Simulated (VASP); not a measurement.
Set up this calculation in VASP 6.6.1, as the native input.

```
Task                   : single point
Functional             : PBE
Potentials or basis    : VASP PAW PBE potentials, release 64 (Mn_pv, As)
Cutoff                 : 520 eV
k mesh                 : 12 × 12 × 8
Occupations            : gaussian, width 0.1 eV
Spin                   : collinear spin
Starting moments       : [3.14, 3.14, -0.12, -0.12] μB
Dipole correction      : no
Further INCAR settings : ALGO = Normal; EDIFF = 1e-06; NBANDS = 30
```

The structure of MnAs lies in POSCAR:

```
MnAs
1.0
    3.6167200006      0.0000000000      0.0000000000
   -1.8083600003      3.1321713989      0.0000000000
    0.0000000000      0.0000000000      5.4540777176
Mn As
2 2
Direct
    0.0000000000      0.0000000000      0.0000000000
    0.0000000000      0.0000000000      0.5000000000
    0.3333333333      0.6666666667      0.2500000000
    0.6666666667      0.3333333333      0.7500000000
```

The input as run:

INCAR

```
PREC = Accurate
ENCUT = 520
EDIFF = 1E-6
ISMEAR = 0
SIGMA = 0.1
LREAL = F
LASPH = T
NELM = 150
ALGO = Normal
ISIF = 2
LWAVE = F
LCHARG = F
ISPIN = 2
MAGMOM = 3.14 3.14 -0.12 -0.12
LORBIT = 11
LMAXMIX = 4
GGA = PE
NBANDS = 30
```

KPOINTS

```
regular mesh
0
Gamma
  12 12 8
```

Potentials or basis: VASP PAW PBE potentials, release 64 (Mn_pv, As).

Launch:

```sh
$ cat potpaw_PBE.64/Mn_pv/POTCAR potpaw_PBE.64/As/POTCAR > POTCAR
$ mpirun -np 1 vasp_std > vasp.out
```

It gave:

The pressure is 2.6 GPa, the net moment is 5.43 μB per cell and the site moments are Mn +2.78; As -0.11 μB. The valence electrons inside the program's atomic spheres are Mn 11.72; As 2.83.

It took 7.3 min on 1 thread of Oxide Virtual Turin-like Processor, with other jobs on the host, peak memory 0.35 GiB.
